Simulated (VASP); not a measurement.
Input of a VASP 6.6.1 run:

Contents of INCAR:

```
SYSTEM = NaCI
PREC = Accurate
ENCUT = 600
EDIFF = 1E-6
ISMEAR = -1
SIGMA = 0.15
LREAL = .FALSE.
LASPH = .TRUE.
NELM = 120
ALGO = Normal
ISIF = 2
LWAVE = .FALSE.
LCHARG = .FALSE.
GGA = PE
NBANDS = 16
GGA_COMPAT = .FALSE.
```

File KPOINTS:

```
Automatic mesh
0
Gamma
  2 2 2
  0.5 0.5 0.5
```

The input POSCAR:

```
NaCI
1.0
    3.9337796953      2.4252365904     -0.3755955181
    4.4608077228     -2.0246280942     -0.3831565021
    2.1889808693      0.4568913383     -3.9853945456
Na I C
1 1 1
Direct
    1.0331360000     -0.0179490000      0.5764360000
    1.2885510000      0.2030750000      0.7930030000
    1.6796490000      0.8418040000      1.3157400000
```

Potentials or basis: VASP PAW PBE potentials, release 64 (Na_pv, I, C).

Command:

```bash
$ cat potpaw_PBE.64/Na_pv/POTCAR potpaw_PBE.64/I/POTCAR potpaw_PBE.64/C/POTCAR > POTCAR
$ mpirun -np 1 vasp_std > vasp.out
```

**Question.** What does it give for the largest force?

**Answer.** 1.266 eV/Å.

**Question.** What does it give for the band gap on the k mesh?

**Answer.** Zero (band 9 reaches 3.37 eV, above the bottom of band 10 at 3.33 eV).

**Question.** Predict the pressure.

**Answer.** 4.7 GPa.

Forces on the atoms (eV/Å):
```
Na  -0.784  0.229  0.224
I   -0.190 -0.174  0.583
C    0.974 -0.055 -0.807
```

Caveat: the k points lie up to 0.88 Å⁻¹ apart; spin-orbit coupling is left out, which moves the levels of the heavy elements; forces of over 1 eV/Å act on the atoms, so gaps and moduli don't describe the material at rest.

The PBE single point behind this (3 atoms in its input) took 17 s (wall time) on one MPI rank of Intel Xeon 8259CL. The host was shared, so the time is rough.
